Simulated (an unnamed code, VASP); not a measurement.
# BeS5 in VASP and in the unnamed code

```
Be S
1.0
     7.45483    0.00000    0.00000
     0.00000    7.45483    0.00000
     0.00000    0.00000    3.68827
Be S
1 5
Cartesian
  3.7274 3.7274 0.0000
  3.7274 3.7274 1.8441
  1.0642 1.0642 0.0000
  6.3906 6.3906 0.0000
  6.3906 1.0642 0.0000
  1.0642 6.3906 0.0000
```

Alike in both runs: functional PBE; k mesh 4 × 4 × 6; occupations gaussian, width 0.1 eV; no spin polarisation.

The unnamed code relaxed the structure, and its values are those at the end. VASP's run is a single point on that final structure, the one shown.

```csv
,VASP,unnamed code
version,VASP 6.6.1,unnamed code
potentials or method,"VASP PAW PBE potentials, release 64 (Be, S)","scalar-relativistic, plane waves, PAW"
plane-wave cutoff (eV),520,420
valence electrons in the cell,32,32
```

```tsv
	VASP	unnamed code	unnamed code less VASP
gap on the k mesh at the Fermi level (eV)	none	none	-
pressure (GPa)	-0.3	-0.1	+0.21
rms of the force components (eV/Å)	0.063	0.006	-0.0566
```

A gap of «none» marks a metal or a gap that the smearing closes. With one functional, cell and mesh, what is left measures potentials, basis and numerics.

Time and hardware:

|  | VASP | unnamed code |
| --- | --- | --- |
| wall time | not given | 22 s |
| run on | 1 core | 1 thread |
| processor | Intel Xeon 6975P-C (Granite Rapids) | Intel Xeon Platinum 8259CL (Skylake/Cascade Lake) |
| launch command | `mpirun -np 1 vasp_std > vasp.out` | `dft run input.yaml --threads 1 --pin off --max-ram 2560MiB --backend cpu --events-out ev --progress --plain --runs-dir out` |

Each run was timed once on a shared host, so it is rough. The unnamed code's time covers its whole relaxation, of 3 steps. The unnamed code was a development build. These times show the scale of the cost.
